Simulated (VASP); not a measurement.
Wanted: the native input for a VASP 6.6.1 run.

- Task: relaxation of cell and atoms
- Functional: PBE
- Potentials or basis: VASP PAW PBE potentials, release 64 (Si, As)
- Cutoff: 500 eV
- k mesh: 4 × 4 × 4
- Occupations: gaussian, width 0.1 eV
- Spin: no spin polarisation
- Dipole correction: no
- Further INCAR settings: ALGO = Normal; EDIFF = 1e-07; IBRION = 2; EDIFFG = -0.04; NSW = 90; ISIF = 3

The structure of Si3As lies in POSCAR:

```
Si3As
1.0
    4.3568578669      0.0000000000      0.0000000000
    0.0000000000      4.3568578669      0.0000000000
    0.0000000000      0.0000000000      4.3568578669
Si As
3 1
Direct
    0.5000000000      0.0000000000      0.0000000000
    0.0000000000      0.5000000000      0.0000000000
    0.0000000000      0.0000000000      0.5000000000
    0.0000000000      0.0000000000      0.0000000000
```

The input as run:

INCAR

```
SYSTEM = Si3As
PREC     = Accurate       ! precision mode
ENCUT    = 500            ! plane-wave cutoff, eV
EDIFF    = 1E-7           ! SCF threshold, eV
ISMEAR   = 0              ! smearing method
SIGMA    = 0.1            ! smearing width, eV
LREAL    = .FALSE.        ! projectors in reciprocal space
LASPH    = .TRUE.         ! aspherical terms in the spheres
NELM     = 120            ! most SCF steps
ALGO     = Normal         ! electronic algorithm
ISIF     = 3              ! what is computed and relaxed
LWAVE    = .FALSE.        ! write WAVECAR
LCHARG   = .FALSE.        ! write CHGCAR
GGA      = PE             ! functional
IBRION   = 2              ! ionic algorithm
NSW      = 90             ! ionic steps
EDIFFG   = -0.04          ! ionic threshold
GGA_COMPAT= .FALSE.      
NELMIN   = 4
```

KPOINTS

```
regular mesh
0
G
  4 4 4
  0 0 0
```

Potentials or basis: VASP PAW PBE potentials, release 64 (Si, As).

The run is started by

```console
$ cat potpaw_PBE.64/Si/POTCAR potpaw_PBE.64/As/POTCAR > POTCAR
$ mpirun -np 1 vasp_std > vasp.out
```

It gave:

```
Relaxed volume                        : 29.03 Å³/atom
Relaxed cell                          : a = 4.879 Å, b = 4.879 Å, c = 4.879 Å, α = 90.00°, β = 90.00°, γ = 90.00°
Space group after relaxing (to 0.1 Å) : Pm-3m (No. 221)
Energy gained by relaxing             : 580.9 meV/atom
Ionic steps                           : 4
Pressure after relaxing               : -0.1 GPa
Band gap on the k mesh                : zero (an odd number of electrons rules out a gap without spin polarisation)
```

Caveat: the k points lie up to 0.32 Å⁻¹ apart in the final cell, too coarse for converged energies and pressures of a metal; the volume moved by over 15 % at a fixed basis, so the end points are rough; an odd number of electrons without spin polarisation forces a metal; a magnetic or distorted state may lie lower.

Run time: 42 s on 1 thread of Intel(R) Xeon(R) Processor (Emerald Rapids), on a shared host, peak memory 0.18 GiB.
